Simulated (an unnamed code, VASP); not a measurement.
# MnSb: VASP beside the unnamed code

INCAR

```
PREC = Accurate
ENCUT = 600
EDIFF = 1E-6
ISMEAR = 0
SIGMA = 0.1
LREAL = False
LASPH = True
NELM = 150
ALGO = Normal
ISIF = 3
LWAVE = False
LCHARG = False
ISPIN = 2
MAGMOM = 3.37 0
LORBIT = 11
LMAXMIX = 4
GGA = PE
IBRION = 2
NSW = 90
EDIFFG = -0.04
```

File KPOINTS:

```
regular mesh
0
Gamma
  6 6 6
```

The input POSCAR:

```
MnSb
1.0
    0.0000000000      2.8479931613      2.8479931613
    2.8479931613      0.0000000000      2.8479931613
    2.8479931613      2.8479931613      0.0000000000
Mn Sb
1 1
Direct
    0.0000000000      0.0000000000      0.0000000000
    0.7500000000      0.7500000000      0.7500000000
```

Input for the unnamed code:

```yaml
crystal:
  lattice:
    - [0.0, 2.8479931613, 2.8479931613]
    - [2.8479931613, 0.0, 2.8479931613]
    - [2.8479931613, 2.8479931613, 0.0]
  atoms:
    - { symbol: Mn, position: [0.0, 0.0, 0.0], spin: 3.37 }
    - { symbol: Sb, position: [0.75, 0.75, 0.75] }
basis:
  ecutwfc: 420
kpoints:
  mp_grid: { grid: [6, 6, 6] }
hamiltonian:
  xc: pbe
scf:
  occupations: { method: gaussian, width: 0.1 }
  lower_state_search: "off"
output:
  forces: true
  stress: true
  eigenvalues: true
  populations: true
magnetization:
  spin_polarized: true
relax:
  adjacent_minimum: "off"
  f_tol: 0.04
  max_steps: 70
  cell: { stress_tol: 0.4 }
```

Alike in both runs: task relaxation of cell and atoms; functional PBE; k mesh 6 × 6 × 6; occupations gaussian, width 0.1 eV; collinear spin.

```csv
,VASP,unnamed code
version,VASP 6.6.1,unnamed code
potentials or method,"VASP PAW PBE potentials, release 64 (Mn_pv, Sb), cutoff 600 eV","scalar-relativistic, plane waves, PAW"
valence electrons in the cell,18,30
```

|  | VASP | unnamed code | unnamed code less VASP |
| --- | --- | --- | --- |
| gap on the k mesh at the Fermi level, each at its own relaxed structure (eV) | none | none | - |
| net moment per atom (μB) | 2.00 | 2.00 | -0.001 |
| size of the moment on the site where the two differ most (μB) | 0.17 | 0.14 | -0.025 |
| relaxed volume (Å³/atom) | 29.52 | 29.47 | -0.053 |
| relaxed length of the cell vector where the two differ most in proportion (Å) | 4.371 | 4.368 | -0.0026 |

Site moments also hang on the region over which each program counts them. A gap of «none» marks a metal or a gap that the smearing closes. VASP's potentials hold 18 valence electrons a cell and the unnamed code's 30, so a difference there can come from the potentials and not from the codes.

Neither program's run includes spin-orbit coupling. Noted on VASP's run: the volume moved by over 15 %.

How long it took:

|  | VASP | unnamed code |
| --- | --- | --- |
| wall time | not given | 24 s |
| run on | 1 core | 1 thread |
| processor | Intel Xeon 8259CL | Arm Neoverse V2 |
| launch command | `mpirun -np 1 vasp_std > vasp.out` | `dft run input.yaml --threads 1 --pin off --max-ram 2560MiB --backend cpu --events-out ev --progress --plain --runs-dir out` |

Each time is that of a single run on a shared host, so it is rough. The unnamed code's time covers its whole relaxation, of 6 steps. The unnamed code was a development build.
